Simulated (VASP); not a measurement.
## HfN: relaxation of cell and atoms with r2SCAN

HfN:

```
Hf N
1.0
     3.13391    0.00000    0.00000
    -1.56695    2.71404    0.00000
     0.00000    0.00000    5.41677
Hf N
2 2
Cartesian
  1.5670 0.9047 4.0626
  0.0000 1.8094 1.3542
  0.0000 0.0000 0.0000
  0.0000 0.0000 2.7084
```

```json
{
 "Program": "VASP 6.6.1",
 "Task": "relaxation of cell and atoms",
 "Functional": "r2SCAN",
 "Potentials or basis": "VASP PAW PBE potentials, release 64 (Hf_pv, N)",
 "Cutoff": "600 eV",
 "k mesh": "6 × 6 × 3",
 "Occupations": "methfessel-paxton, width 0.05 eV",
 "Spin": "no spin polarisation",
 "Target pressure": "60 GPa",
 "Dipole correction": "no",
 "Further INCAR settings": "ALGO = Normal; EDIFF = 1e-06; IBRION = 2; EDIFFG = -0.02; NSW = 80; ISIF = 3"
}
```

```yaml
Relaxed_volume: 9.87 Å³/atom
Relaxed_cell: a = 2.969 Å, b = 2.969 Å, c = 5.168 Å, α = 90.00°, β = 90.00°, γ = 120.00°
Space_group_after_relaxing_to_0.1_Å: P6_3/mmc (No. 194)
Energy_change_on_relaxing_the_run_minimises_the_enthalpy: +267.8 meV/atom
Ionic_steps: 10
Pressure_after_relaxing: 60.2 GPa
Band_gap_on_the_k_mesh: zero (bands 15 and 16 overlap by 1.32 eV)
```

Stress tensor (GPa, compression positive):
```
60.27  0.00  0.00
 0.00 60.27  0.00
 0.00  0.00 60.14
```

The path:
| step | energy change (eV) | largest force (eV/Å) | pressure (GPa) | volume (Å³) |
| --- | --- | --- | --- | --- |
| 1 | 0.0000 | 0.0000 | -0.45 | 46.07 |
| 2 | 33.9721 | 0.0000 | 852.70 | 22.74 |
| 3 | 0.6129 | 0.0000 | 42.85 | 40.90 |
| 4 | 0.8533 | 0.0000 | 52.33 | 40.09 |
| 5 | 1.0695 | 0.0000 | 60.17 | 39.47 |
| 6 | 1.0232 | 0.0000 | 58.53 | 39.59 |
| 7 | 1.0253 | 0.0000 | 58.55 | 39.59 |
| 8 | 1.0241 | 0.0000 | 58.56 | 39.59 |
| 9 | 1.1369 | 0.0000 | 62.51 | 39.29 |
| 10 | 1.0712 | 0.0000 | 60.22 | 39.46 |

Final structure:
```
CELL_PARAMETERS angstrom
2.96930 0.00000 0.00000
-1.48465 2.57149 0.00000
0.00000 0.00000 5.16826
ATOMIC_POSITIONS crystal
Hf 0.66667 0.33333 0.75000
Hf 0.33333 0.66667 0.25000
N 0.00000 0.00000 0.00000
N 0.00000 0.00000 0.50000
```

Levels at points of the mesh, in eV from the Fermi level:
```
           k point  band 12  band 13  band 14  band 15  band 16  band 17  band 18  band 19
(0.00, 0.00, 0.00)    -4.58    -4.58    -2.29    -0.99     0.66     0.66     2.08     2.12
(0.50, 0.00, 0.00)    -6.67    -3.87    -3.52    -3.08     2.82     3.35     5.46     5.49
```

Run time: 9.2 min on 1 thread of Intel(R) Xeon(R) Platinum 8259CL CPU @ 2.50GHz (Skylake/Cascade Lake), on a shared host, peak memory 0.23 GiB.

Caveat: the k points lie up to 0.41 Å⁻¹ apart in the final cell, too coarse for converged energies and pressures of a metal; the cell is relaxed towards a set pressure, so the run minimises the enthalpy, not the energy; the PAW data sets were made with another functional, which shifts forces and pressure a little; spin-orbit coupling is left out, which moves the levels of the heavy elements.
